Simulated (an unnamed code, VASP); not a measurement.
# Two plane-wave programs on In15GaO24

```
Ga In O
1.0
    -5.48700   -3.16792    4.83667
     5.48700   -3.16792    4.83667
     0.00000    6.33584    4.83667
Ga In O
1 15 24
Direct
  0.35475 0.35475 0.35475
  0.85722 0.85760 0.35622
  0.85760 0.35622 0.85722
  0.35622 0.85722 0.85760
  0.14380 0.14380 0.14380
  0.63775 0.63829 0.14466
  0.63829 0.14466 0.63775
  0.14466 0.63775 0.63829
  0.64205 0.64205 0.64205
  0.14530 0.14453 0.63777
  0.14453 0.63777 0.14530
  0.63777 0.14530 0.14453
  0.85802 0.85802 0.85802
  0.35883 0.35767 0.85824
  0.35767 0.85824 0.35883
  0.85824 0.35883 0.35767
  0.60264 0.39812 0.75139
  0.10217 0.89935 0.74719
  0.10928 0.39517 0.25925
  0.60068 0.89683 0.24866
  0.75139 0.60264 0.39812
  0.25925 0.10928 0.39517
  0.24866 0.60068 0.89683
  0.74719 0.10217 0.89935
  0.39812 0.75139 0.60264
  0.89683 0.24866 0.60068
  0.89935 0.74719 0.10217
  0.39517 0.25925 0.10928
  0.39641 0.58466 0.26066
  0.89650 0.10396 0.25173
  0.89965 0.60103 0.74757
  0.39770 0.10296 0.75376
  0.26066 0.39641 0.58466
  0.74757 0.89965 0.60103
  0.75376 0.39770 0.10296
  0.25173 0.89650 0.10396
  0.58466 0.26066 0.39641
  0.10296 0.75376 0.39770
  0.10396 0.25173 0.89650
  0.60103 0.74757 0.89965
```

Alike in both runs: functional PBE; k mesh 3 × 3 × 3; occupations fermi-dirac, width 0.01 eV; no spin polarisation.

The unnamed code relaxed the structure, and its values are those at the end. VASP's run is a single point on that final structure, the one shown.

|  | VASP | unnamed code |
| --- | --- | --- |
| version | VASP 6.6.1 | unnamed code |
| potentials or method | VASP PAW PBE potentials, release 64 (Ga_d, In_d, O) | plane-wave PAW, scalar-relativistic |
| plane-wave cutoff (eV) | 520 | 420 |
| valence electrons in the cell | 352 | 352 |

```csv
,VASP,unnamed code,unnamed code less VASP
gap on the k mesh at the Fermi level (eV),1.21,1.22,+0.008
pressure (GPa),6.0,5.5,-0.50
rms of the force components (eV/Å),0.010,0.003,-0.0070
```

The unnamed code's warnings: stress scf threshold loose.

Run times:

|  | unnamed code | VASP |
| --- | --- | --- |
| wall time | 11 min | not given |
| run on | 1 thread | 1 core |
| processor | Arm Neoverse V1 | Intel Xeon 8259CL |
| launch command | `dft run input.yaml --threads 1 --pin off --max-ram 3072MiB --backend cpu --events-out ev --progress --plain --runs-dir out` | `mpirun -np 1 vasp_std > vasp.out` |

Each time is that of a single run on a host shared with other jobs, which can slow it. The unnamed code's time covers its whole relaxation, of 6 steps. The unnamed code was a development build.
